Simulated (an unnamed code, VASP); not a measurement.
# Two plane-wave programs on Zr4O

```
Zr O
1.0
     3.23279    0.00000    0.00000
    -1.61639    2.79968    0.00000
     0.00000    0.00000   24.68207
Zr O
4 1
Direct
  0.66667 0.33333 0.16206
  0.33333 0.66667 0.26678
  0.66667 0.33333 0.37439
  0.33333 0.66667 0.47330
  0.83333 0.66667 0.64225
```

Alike in both runs: task single point; functional PBE; k mesh 9 × 9 × 1; occupations gaussian, width 0.1 eV; collinear spin.

|  | VASP | unnamed code |
| --- | --- | --- |
| version | VASP 6.6.1 | unnamed code |
| potentials or method | VASP PAW PBE potentials, release 64 (Zr_sv, O), cutoff 520 eV | scalar-relativistic, plane waves, PAW |
| valence electrons in the cell | 54 | 54 |

|  | VASP | unnamed code | unnamed code less VASP |
| --- | --- | --- | --- |
| gap on the k mesh at the Fermi level (eV) | none | none | - |
| rms of the force components (eV/Å) | 0.269 | 0.221 | -0.0475 |
| net moment per atom (μB) | 0.00 | 0.27 | +0.267 |
| size of the moment on the site where the two differ most (μB) | 0.00 | 1.86 | +1.861 |
| work function, face that differs most (eV) | 9.38 | 7.73 | -1.644 |

The net moments are unlike, so the other rows may belong to different states. Site moments also hang on the region over which each program counts them. Atom by atom the forces differ by 0.077 eV/Å (rms over components). A gap of «none» marks a metal or a gap that the smearing closes. The unnamed code's warnings: vacuum density over bound.

Run times:

- unnamed code: 116 s of wall time on 1 thread of an Arm Neoverse V2, started by `dft run input.yaml --threads 1 --pin off --max-ram 3072MiB --backend cpu --events-out ev --progress --plain --runs-dir out`.

Each time is that of a single run on a shared host, so it is rough. A run may also have computed things that aren't shown. The unnamed code was a development build. These times show the scale of the cost.
